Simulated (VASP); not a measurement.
# Mo2W (P4/nmm) in VASP: single point with PBE

Aim: the single point of Mo2W with PBE.

All numbers are computed with VASP 6.6.1; they aren't measurements. Logs are shortened: lines on timing, memory, paths and dates and some standing lists are left out, and cuts for length are marked.

### 1 The cell of the first run

Symmetry: P4/nmm, No. 129, tetragonal system. Conventional cell: a = 3.170 Å, b = 3.170 Å, c = 9.492 Å, α = 90.00°, β = 90.00°, γ = 90.00°. Within 3.6 Å of Mo (site symmetry 4mm) lie 9 Mo at 2.74 to 3.17 Å and 5 W at 2.74 to 3.18 Å. Mo (site symmetry 4mm) has 13 Mo at 2.74 to 3.17 Å and 1 W at 3.16 Å within 3.6 Å. Within 3.6 Å of W (site symmetry 4mm) lie 6 Mo at 2.74 to 3.18 Å and 8 W at 2.75 to 3.17 Å.

### 2 Single point, PBE

The input, POSCAR:

```
Mo2W
1.0
    3.1696271336      0.0000000000      0.0000000000
    0.0000000000      3.1696271336      0.0000000000
    0.0000000000      0.0000000000      9.4915338539
Mo W
4 2
Direct
    0.5000000000      0.0000000000      0.7508579957
    0.0000000000      0.5000000000      0.2491420043
    0.5000000000      0.0000000000      0.0825979292
    0.0000000000      0.5000000000      0.9174020708
    0.5000000000      0.0000000000      0.4159023573
    0.0000000000      0.5000000000      0.5840976427
```

The input, INCAR.step1:

```
PREC     = Accurate       # precision mode
ENCUT    = 520            # plane-wave cutoff, eV
EDIFF    = 1E-6           # SCF threshold, eV
ISMEAR   = 0              # smearing method
SIGMA    = 0.1            # smearing width, eV
LREAL    = F              # projectors in reciprocal space
LASPH    = T              # aspherical terms in the spheres
NELM     = 80             # most SCF steps
ALGO     = Fast           # electronic algorithm
ISIF     = 2              # what is computed and relaxed
LWAVE    = F              # write WAVECAR
LCHARG   = T              # write CHGCAR
LMAXMIX  = 4              # l up to which the mixer works
GGA      = PE             # functional
NBANDS   = 51             # bands
```

The input, KPOINTS.step1:

```
Automatic mesh
0
Gamma
  10 10 4
```

The input, INCAR.step2:

```
PREC     = Accurate       # precision mode
ENCUT    = 520            # plane-wave cutoff, eV
EDIFF    = 1E-6           # SCF threshold, eV
ISMEAR   = -5             # smearing method
SIGMA    = 0.1            # smearing width, eV
LREAL    = F              # projectors in reciprocal space
LASPH    = T              # aspherical terms in the spheres
NELM     = 80             # most SCF steps
ALGO     = Fast           # electronic algorithm
ISIF     = 2              # what is computed and relaxed
LWAVE    = F              # write WAVECAR
LCHARG   = F              # write CHGCAR
LMAXMIX  = 4              # l up to which the mixer works
GGA      = PE             # functional
LORBIT   = 11             # projections on sites
NBANDS   = 51             # bands
NEDOS    = 1001           # points of the DOS
ICHARG   = 11             # starting density
```

The input, KPOINTS.step2:

```
Automatic mesh
0
Gamma
  15 15 6
```

Potentials or basis: VASP PAW PBE potentials, release 64 (Mo_sv, W_sv).

The run is started by

```console
> cat potpaw_PBE.64/Mo_sv/POTCAR potpaw_PBE.64/W_sv/POTCAR > POTCAR
> cp INCAR.step1 INCAR
> cp KPOINTS.step1 KPOINTS
> mpirun -np 1 vasp_std > vasp.out
> cp INCAR.step2 INCAR
> cp KPOINTS.step2 KPOINTS
> mpirun -np 1 vasp_std > vasp.out
```

OUTCAR:

```text
PREC = Accurate
   ENCUT = 520
   EDIFF = 1E-6
   ISMEAR = -5
   LREAL = F
   LASPH = T
   NELM = 80
   ISIF = 2
   GGA = PE
   LORBIT = 11
   ICHARG = 11

 ion  position               nearest neighbor table
   1  0.500  0.000  0.751-   4 2.74   4 2.74   4 2.74   4 2.74   6 2.74   6 2.74   6 2.74   6 2.74
                             3 3.15   5 3.18
   2  0.000  0.500  0.249-   3 2.74   3 2.74   3 2.74   3 2.74   5 2.74   5 2.74   5 2.74   5 2.74
                             4 3.15   6 3.18
   3  0.500  0.000  0.083-   4 2.74   4 2.74   4 2.74   4 2.74   2 2.74   2 2.74   2 2.74   2 2.74
                             1 3.15   5 3.16
   4  0.000  0.500  0.917-   3 2.74   3 2.74   3 2.74   3 2.74   1 2.74   1 2.74   1 2.74   1 2.74
                             2 3.15   6 3.16
   5  0.500  0.000  0.416-   2 2.74   2 2.74   2 2.74   2 2.74   6 2.75   6 2.75   6 2.75   6 2.75
                             3 3.16   1 3.18
   6  0.000  0.500  0.584-   1 2.74   1 2.74   1 2.74   1 2.74   5 2.75   5 2.75   5 2.75   5 2.75
                             4 3.16   2 3.18

  LATTYP: Found a simple tetragonal cell.
 ALAT       =     3.1696271336
 C/A-ratio  =     2.9945269440

  Lattice vectors:

 A1 = (   3.1696271336,   0.0000000000,   0.0000000000)
 A2 = (   0.0000000000,   3.1696271336,   0.0000000000)
 A3 = (   0.0000000000,   0.0000000000,   9.4915338539)

Analysis of symmetry for initial positions (statically):
=====================================================================
 Subroutine PRICEL returns:
 Original cell was already a primitive cell.

 Routine SETGRP: Setting up the symmetry group for a
 simple tetragonal supercell.

 Subroutine GETGRP returns: Found 16 space group operations
 (whereof  8 operations were pure point group operations)
 out of a pool of 16 trial point group operations.

The static configuration has the point symmetry D_2d.
 The point group associated with its full space group is D_4h.

Analysis of symmetry for dynamics (positions and initial velocities):
=====================================================================
 Subroutine PRICEL returns:
 Original cell was already a primitive cell.

 Routine SETGRP: Setting up the symmetry group for a
 simple tetragonal supercell.

 Subroutine GETGRP returns: Found 16 space group operations
 (whereof  8 operations were pure point group operations)
 out of a pool of 16 trial point group operations.

The dynamic configuration has the point symmetry D_2d.
 The point group associated with its full space group is D_4h.

 Subroutine INISYM returns: Found 16 space group operations
 (whereof  8 operations are pure point group operations),
 and found     1 'primitive' translations

----------------------------------------------------------------------------------------

                                     Primitive cell

  volume of cell :      95.3570

  direct lattice vectors                    reciprocal lattice vectors
     3.169627134  0.000000000  0.000000000     0.315494523  0.000000000  0.000000000
     0.000000000  3.169627134  0.000000000     0.000000000  0.315494523  0.000000000
     0.000000000  0.000000000  9.491533854     0.000000000  0.000000000  0.105357049

  length of vectors
     3.169627134  3.169627134  9.491533854     0.315494523  0.315494523  0.105357049

  position of ions in fractional coordinates (direct lattice)
     0.500000000  0.000000000  0.750857996
     0.000000000  0.500000000  0.249142004
     0.500000000  0.000000000  0.082597929
     0.000000000  0.500000000  0.917402071
     0.500000000  0.000000000  0.415902357
     0.000000000  0.500000000  0.584097643

  ion indices of the primitive-cell ions
   primitive index   ion index
                 1           1
                 2           2
                 3           3
                 4           4
                 5           5
                 6           6

----------------------------------------------------------------------------------------

 KPOINTS: Automatic mesh

Automatic generation of k-mesh.
 Grid dimensions read from file:
 generate k-points for:   15   15    6

 Generating k-lattice:

  Cartesian coordinates                     Fractional coordinates (reciprocal lattice)
     0.021032968  0.000000000  0.000000000     0.066666667  0.000000000  0.000000000
     0.000000000  0.021032968  0.000000000     0.000000000  0.066666667  0.000000000
     0.000000000  0.000000000  0.017559508     0.000000000  0.000000000  0.166666667

  Length of vectors
     0.021032968  0.021032968  0.017559508

  Shift w.r.t. Gamma in fractional coordinates (k-lattice)
     0.000000000  0.000000000  0.000000000

 TETIRR: Found   2019 inequivalent tetrahedra from     8100

 Subroutine IBZKPT returns following result:
 ===========================================

 Found    144 irreducible k-points:

 Following reciprocal coordinates:
            Coordinates               Weight
  0.000000  0.000000  0.000000      1.000000
  0.066667  0.000000  0.000000      4.000000
  0.133333  0.000000  0.000000      4.000000
  0.200000  0.000000  0.000000      4.000000
  0.266667  0.000000  0.000000      4.000000
  0.333333  0.000000  0.000000      4.000000
[... 16 lines left out ...]
  0.266667  0.200000  0.000000      8.000000
  0.333333  0.200000  0.000000      8.000000
 [... further k-points ...]
   k-points           NKPTS =    144   k-points in BZ     NKDIM =    144   number of bands    NBANDS=     51
   number of dos      NEDOS =   1001   number of ions     NIONS =      6
   total plane-waves  NPLWV =  41472
   dimension x,y,z NGX =    24 NGY =   24 NGZ =   72
   dimension x,y,z NGXF=    48 NGYF=   48 NGZF=  144
   ions per type =               4   2
   NGX,Y,Z   is equivalent  to a cutoff of  12.59, 12.59, 12.61 a.u.
   NGXF,Y,Z  is equivalent  to a cutoff of  25.18, 25.18, 25.22 a.u.
 SYSTEM =  unknown system
   PREC   = accura    normal or accurate (medium, high low for compatibility)
   ISTART =      0    job   : 0-new  1-cont  2-samecut
   ICHARG =     11    charge: 1-file 2-atom 10-const
   ISPIN  =      1    spin polarized calculation?
   LNONCOLLINEAR =      F non collinear calculations
   LSORBIT =      F    spin-orbit coupling
   LASPH  =      T    aspherical Exc in radial PAW
   ENCUT  =  520.0 eV  38.22 Ry    6.18 a.u.   5.89  5.89 17.65*2*pi/ulx,y,z
   NELM   =     80;   NELMIN=  2; NELMDL=  0     # of ELM steps
   EDIFF  = 0.1E-05   stopping-criterion for ELM
   LREAL  =      F    real-space projection
   EDIFFG = 0.1E-04   stopping-criterion for IOM
   NSW    =      0    number of steps for IOM
   IBRION =     -1    ionic relax: 0-MD 1-quasi-New 2-CG
   NFREE  =      0    steps in history (QN), initial steepest desc. (CG)
   ISIF   =      2    stress and relaxation
   ISYM   =      2    0-nonsym 1-usesym 2-fastsym
   POTIM  = 0.5000    time-step for ionic-motion
   TEBEG  =    0.0;   TEEND  =   0.0 temperature during run
   PSTRESS=    0.0 pullay stress
   NELECT =      84.0000    total number of electrons
   NUPDOWN=      -1.0000    fix difference up-down
   EMIN   =  10.00;   EMAX   =-10.00  energy-range for DOS
   EFERMI =   0.00;   METHOD = LEGACY
   ISMEAR =    -5;   SIGMA  =   0.10  broadening in eV -4-tet -1-fermi 0-gaus
   EFERMI_NEDOS =   21; number of points for ismear=-14 and -15
   IALGO  =     68    algorithm
   IMIX   =      4    mixing-type and parameters
     AMIX     =   0.40;   BMIX     =  1.00
     AMIX_MAG =   1.60;   BMIX_MAG =  1.00
  volume/ion in A,a.u.               =      15.89       107.25
  Fermi-wavevector in a.u.,A,eV,Ry     =   1.569340  2.965622 33.508804  2.462828
  Thomas-Fermi vector in A             =   2.671237
   LORBIT       =     11    0 simple, 1 ext, 2 COOP (PROOUT), +10 PAW based schemes
   GGA     = PE    functional components
   LHFCALC =     F    Hartree Fock is set to
   AEXX    =    0.0000 exact exchange contribution
   IVDW    =     0    specifies the selected vdW correction
   LEPSILON=     F    determine dielectric tensor
   LRPA    =     F    only Hartree local field effects (RPA)
 non-spin polarized calculation
 RMM-DIIS sequential band-by-band and
 Fermi weights with tetrahedron method with Bloechl corrections
  energy-cutoff  :      520.00
  volume of cell :       95.36
 maximum number of plane-waves:      2605
 NGX is ok and might be reduce to    24

 number of electron      84.0000014 magnetization

 Free energy of the ion-electron system (eV)
  ---------------------------------------------------
  ext. energy  EPLUGINS =         0.00000000
  ---------------------------------------------------
  free energy    TOTEN  =       -69.64913494 eV

  energy without entropy =      -69.64913494  energy(sigma->0) =      -69.64913494

 E-fermi :  12.0199     XC(G=0): -13.4074

 val. band max:       12.1664761787   @ k =   0.4000   0.0667   0.5000
 cond. band min:      11.9741015042   @ k =   0.0667   0.0667   0.0000
 fundamental gap:     -0.1923746745
 Fermi energy:        12.0198892837

 k-point     1 :       0.0000    0.0000    0.0000
  band No.  band energies     occupation
      1     -62.1104      2.00000
      2     -61.9992      2.00000
      3     -49.2227      2.00000
      4     -49.0846      2.00000
      5     -48.9520      2.00000
      6     -48.8721      2.00000
[... 43 lines left out ...]
     50      13.8804      0.00000
     51      14.4673      0.00000

 k-point     2 :       0.0667    0.0000    0.0000
  band No.  band energies     occupation
      1     -62.1088      2.00000
      2     -62.0001      2.00000
      3     -49.2182      2.00000
      4     -49.0825      2.00000
      5     -48.9526      2.00000
      6     -48.8751      2.00000
[... 1180 lines left out ...]
 k-point    24 :       0.3333    0.2000    0.0000
  band No.  band energies     occupation
      1     -62.0677      2.00000
      2     -62.0227      2.00000
      3     -49.1013      2.00000
      4     -49.0284      2.00000
      5     -48.9683      2.00000
      6     -48.9527      2.00000
[... 43 lines left out ...]
     50      14.1713      0.00000
     51      14.3545      0.00000

 [... further k-points ...]

------------------------ aborting loop because EDIFF is reached ----------------------------------------

  FORCE on cell =-STRESS in cart. coord.  units (eV):
  Direction    XX          YY          ZZ          XY          YZ          ZX
  --------------------------------------------------------------------------------------
  -------------------------------------------------------------------------------------
  Total       -0.0314531     -0.0314531      0.6589339      0.0000000      0.0000000      0.0000000
  in kB       -0.5284711     -0.5284711     11.0713268      0.0000000      0.0000000      0.0000000
  external PRESSURE =       3.3381282 kB  Pullay stress =       0.0000000 kB

 VOLUME and BASIS-vectors are now :
 -----------------------------------------------------------------------------
  energy-cutoff  :      520.00
  volume of cell :       95.36
      direct lattice vectors                 reciprocal lattice vectors
     3.169627134  0.000000000  0.000000000     0.315494523  0.000000000  0.000000000
     0.000000000  3.169627134  0.000000000     0.000000000  0.315494523  0.000000000
     0.000000000  0.000000000  9.491533854     0.000000000  0.000000000  0.105357049

 POSITION                                       TOTAL-FORCE (eV/Angst)
 -----------------------------------------------------------------------------------
      1.58481      0.00000      7.12679        -0.000000      0.000000      0.019208
      0.00000      1.58481      2.36474         0.000000     -0.000000     -0.019208
      1.58481      0.00000      0.78398         0.000000     -0.000000      0.006919
      0.00000      1.58481      8.70755         0.000000      0.000000     -0.006919
      1.58481      0.00000      3.94755         0.000000      0.000000     -0.013028
      0.00000      1.58481      5.54398         0.000000     -0.000000      0.013028
 -----------------------------------------------------------------------------------
    total drift:                                0.000000      0.000000     -0.000000

  FREE ENERGIE OF THE ION-ELECTRON SYSTEM (eV)
  ---------------------------------------------------
  free  energy   TOTEN  =       -69.6491349421 eV

  energy  without entropy=      -69.6491349421  energy(sigma->0) =      -69.64913494

 total charge

# of ion       s       p       d       tot
------------------------------------------
    1        2.371   6.212   3.916  12.498
    2        2.371   6.212   3.916  12.498
    3        2.377   6.205   3.884  12.467
    4        2.377   6.205   3.884  12.467
    5        2.409   6.320   3.320  12.048
    6        2.409   6.320   3.320  12.048
--------------------------------------------------
tot         14.313  37.475  22.239  74.027
```

It took 17 min on 1 thread of AMD EPYC 7R13, shared host; peak memory 0.58 GiB.

Results:

```yaml
Valence_electrons_inside_the_program's_atomic_spheres: Mo 12.50, 12.47 (each value once); W 12.05
```

Caveat: spin-orbit coupling is left out, which moves the levels of the heavy elements.
